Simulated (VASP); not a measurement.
Here is a VASP 6.6.1 calculation.

The input INCAR:

```
PREC = Accurate ; ENCUT = 600
EDIFF = 1E-7 ; ISMEAR = 0
SIGMA = 0.1 ; LREAL = False
LASPH = True ; NELM = 200
ALGO = Normal ; ISIF = 3
LWAVE = False ; LCHARG = False
GGA = PE ; IBRION = 2
NSW = 100 ; EDIFFG = -0.01
GGA_COMPAT = False ; NELMIN = 4
LMAXMIX = 6
```

Contents of KPOINTS:

```
regular mesh
0
Gamma
  18 18 18
```

POSCAR

```
ErO
1.0
    2.9293745835      0.0000000000      0.0000000000
    0.0000000000      2.9293745835      0.0000000000
    0.0000000000      0.0000000000      2.9293745835
Er O
1 1
Direct
    0.5000000000      0.5000000000      0.5000000000
    0.0000000000      0.0000000000      0.0000000000
```

Potentials or basis: VASP PAW PBE potentials, release 64 (Er_3, O), 4f in core.

Launch:

```bash
$ cat potpaw_PBE.64/Er_3/POTCAR potpaw_PBE.64/O/POTCAR > POTCAR
$ mpirun -np 1 vasp_std > vasp.out
```

Question: Predict the band gap on the k mesh.

Answer: Zero (an odd number of electrons rules out a gap without spin polarisation).

Final structure:
```xyz
2
Lattice="2.9294 0.0000 0.0000 0.0000 2.9294 0.0000 0.0000 0.0000 2.9294" Properties=species:S:1:pos:R:3 pbc="T T T"
Er    1.4647    1.4647    1.4647
O     0.0000    0.0000    0.0000
```

Caveat: the relaxation stopped at its first step, so nothing moved; spin-orbit coupling is left out, which moves the levels of the heavy elements; the 4f electrons are frozen in the core, so they carry no moment and show no levels; an odd number of electrons without spin polarisation forces a metal; a magnetic or distorted state may lie lower; the run has no spin polarisation. With open d or f shells a metallic result of PBE can be an artefact of self-interaction; +U or a hybrid may open a gap.

Time and hardware: the PBE cell relaxation behind this (2 atoms in its input) needed 27 s of wall time on one MPI rank of Intel Xeon Platinum 8488C (Sapphire Rapids). The host was shared, so the time is rough.
